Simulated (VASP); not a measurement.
## NaAl: single point with PBE

The system is NaAl.

```
CELL_PARAMETERS angstrom
3.03126 0.00000 0.00000
0.00000 4.06892 0.00000
0.00000 0.00000 8.14694
ATOMIC_POSITIONS crystal
Na 0.00000 0.00000 0.67094
Na 0.50000 0.50000 0.32906
Al 0.50000 0.50000 0.93009
Al 0.00000 0.00000 0.06991
```

```yaml
Program: VASP 6.6.1
Task: single point
Functional: PBE
Potentials_or_basis: VASP PAW PBE potentials, release 64 (Na_pv, Al)
Cutoff: 520 eV
k_mesh: 16 × 12 × 6
Occupations: gaussian, width 0.1 eV
Spin: no spin polarisation
```

```json
{
  "Pressure": "0.0 GPa",
  "Band gap on the k mesh": "zero (bands 10 and 11 overlap by 1.69 eV)"
}
```

Levels at points of the mesh, in eV from the Fermi level:
| k point | band 8 | band 9 | band 10 | band 11 | band 12 | band 13 |
| --- | --- | --- | --- | --- | --- | --- |
| (0.00, 0.00, 0.00) | -4.07 | -2.55 | -0.70 | 1.16 | 2.10 | 3.33 |
| (0.50, 0.00, 0.00) | -4.63 | -0.29 | -0.29 | 1.63 | 1.63 | 2.95 |
| (0.00, 0.50, 0.00) | -6.42 | -1.83 | -1.83 | -0.14 | -0.14 | 4.71 |
| (0.50, 0.50, 0.00) | -2.68 | -2.36 | -2.36 | 1.61 | 1.61 | 2.14 |
| (0.00, 0.00, 0.50) | -4.44 | -0.96 | -0.69 | -0.54 | 1.20 | 4.06 |
| (0.50, 0.00, 0.50) | -4.62 | -0.55 | -0.55 | 2.88 | 2.88 | 2.95 |
| (0.00, 0.50, 0.50) | -6.41 | -2.14 | -2.14 | 1.19 | 1.19 | 2.12 |
| (0.50, 0.50, 0.50) | -2.68 | -2.35 | -2.35 | 1.46 | 1.46 | 1.81 |

It took 2.8 min on 1 thread of Intel(R) Xeon(R) 6975P-C (Granite Rapids) (shared host), peak memory 0.47 GiB.
